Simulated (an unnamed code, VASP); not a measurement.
## ReS: VASP beside the unnamed code

```
Re S
1.0
     3.37169    0.00000    0.00000
    -1.68585    2.91997    0.00000
     0.00000    0.00000    5.22612
Re S
2 2
Direct
  0.00000 0.00000 0.00000
  0.00000 0.00000 0.50000
  0.33333 0.66667 0.25000
  0.66667 0.33333 0.75000
```

Alike in both runs: task relaxation of cell and atoms; functional r2SCAN; k mesh 6 × 6 × 4; occupations gaussian, width 0.1 eV; no spin polarisation.

```csv
,VASP,unnamed code
version,VASP 6.6.1,unnamed code
potentials or method,"VASP PAW PBE potentials, release 64 (Re, S), cutoff 600 eV","scalar-relativistic, plane waves, PAW"
valence electrons in the cell,26,42
```

```tsv
	VASP	unnamed code	unnamed code less VASP
gap on the k mesh at the Fermi level, each at its own relaxed structure (eV)	none	none	-
relaxed volume (Å³/atom)	15.15	15.05	-0.103
relaxed cell length with the largest relative difference (Å)	3.683	3.670	-0.0128
```

VASP's potentials were made for PBE, not for r2SCAN. A gap of «none» marks a metal or a gap that the smearing closes. VASP's potentials hold 26 valence electrons a cell and the unnamed code's 42, so a difference there can come from the potentials and not from the codes.

Neither program's run includes spin-orbit coupling. Noted on VASP's run: the volume moved by over 15 %.

Time and hardware:

- unnamed code: 61 s of wall time on 1 thread of an AMD EPYC (Zen 3), started by `dft run input.yaml --threads 1 --pin off --max-ram 2560MiB --backend cpu --events-out ev --progress --plain --runs-dir out`.

Each run was timed once on a host shared with other jobs, which can slow it. The unnamed code's time covers its whole relaxation, of 7 steps. The unnamed code was a development build.
